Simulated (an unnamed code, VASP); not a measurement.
**Two plane-wave programs on TaN**

POSCAR

```
TaN
1.0
    2.9379988584      0.0000000000      0.0000000000
   -1.4689994292      2.6779616842      0.0000000000
    0.0000000000      0.0000000000      2.8830000000
Ta N
1 1
Direct
    0.3333333333      0.6666666667      0.5000000000
    0.0000000000      0.0000000000      0.0000000000
```

INCAR.step1

```
SYSTEM = TaN
PREC = Accurate
ENCUT = 770
ISMEAR = 0
SIGMA = 0.15
LREAL = .FALSE.
LASPH = .TRUE.
NELM = 120
NBANDS = 16
GGA = PE
ALGO = Normal
EDIFF = 1E-5
LWAVE = .TRUE.
LCHARG = .FALSE.
GGA_COMPAT = .FALSE.
```

INCAR.step2

```
SYSTEM = TaN
PREC = Accurate
ENCUT = 770
EDIFF = 1E-6
ISMEAR = 0
SIGMA = 0.15
LREAL = .FALSE.
LASPH = .TRUE.
NELM = 120
ALGO = Normal
ISIF = 2
LWAVE = .FALSE.
LCHARG = .FALSE.
METAGGA = R2SCAN
LMIXTAU = .TRUE.
NBANDS = 16
ISTART = 1
GGA_COMPAT = .FALSE.
```

Contents of KPOINTS:

```
Automatic mesh
0
G
  18 18 16
  0 0 0
```

Input for the unnamed code:

```yaml
crystal:
  lattice:
    - [2.9379988584, 0.0, 0.0]
    - [-1.4689994292, 2.6779616842, 0.0]
    - [0.0, 0.0, 2.883]
  atoms:
    - { symbol: Ta, position: [0.3333333333, 0.6666666667, 0.5] }
    - { symbol: "N", position: [0.0, 0.0, 0.0] }
basis:
  ecutwfc: 500
kpoints:
  mp_grid: { grid: [18, 18, 16] }
hamiltonian:
  xc: r2scan
scf:
  occupations: { method: gaussian, width: 0.15 }
output:
  forces: true
  stress: true
  eigenvalues: true
```

Change from the starting cell: strain +0.0525 x Voigt [0, 1, 0, 0, 0, 0], atoms carried along.

Alike in both runs: task single point; functional r2SCAN; k mesh 18 × 18 × 16; occupations gaussian, width 0.15 eV; no spin polarisation.

```csv
,VASP,unnamed code
version,VASP 6.6.1,unnamed code
potentials or method,"VASP PAW PBE potentials, release 64 (Ta_sv_GW, N)","scalar-relativistic, plane waves, PAW"
plane-wave cutoff (eV),770,500
valence electrons in the cell,18,18
```

The unnamed code gave:

| Item | Value |
| --- | --- |
| gap on the k mesh at the Fermi level (eV) | none |
| pressure (GPa) | -15.5 |
| traceless stress, the component that is largest in VASP (GPa) | -15.64 |
| rms of the force components (eV/Å) | 0.013 |

Question: Estimate VASP's values.

Answer: gap on the k mesh at the Fermi level (eV): none; pressure (GPa): -15.6; traceless stress, the component that is largest in VASP (GPa): -15.67; rms of the force components (eV/Å): 0.010.

VASP's potentials were made for PBE, not for r2SCAN. Atom by atom the forces differ by 0.002 eV/Å (rms over components). A gap of «none» marks a metal or a gap that the smearing closes.

Neither program's run includes spin-orbit coupling.

How long it took:

|  | unnamed code | VASP |
| --- | --- | --- |
| wall time | 42 s | not given |
| run on | 1 thread | 1 core |
| processor | Arm Neoverse V2 | Intel Xeon 6975P-C (Granite Rapids) |
| launch command | `dft run input.yaml --threads 1 --pin off --max-ram 2560MiB --backend cpu --events-out ev --progress --plain --runs-dir out` | `mpirun -np 1 vasp_std > vasp.out` |

Each time is that of a single run on a shared host, so it is rough. A run may also have computed things that aren't shown. The unnamed code was a development build.
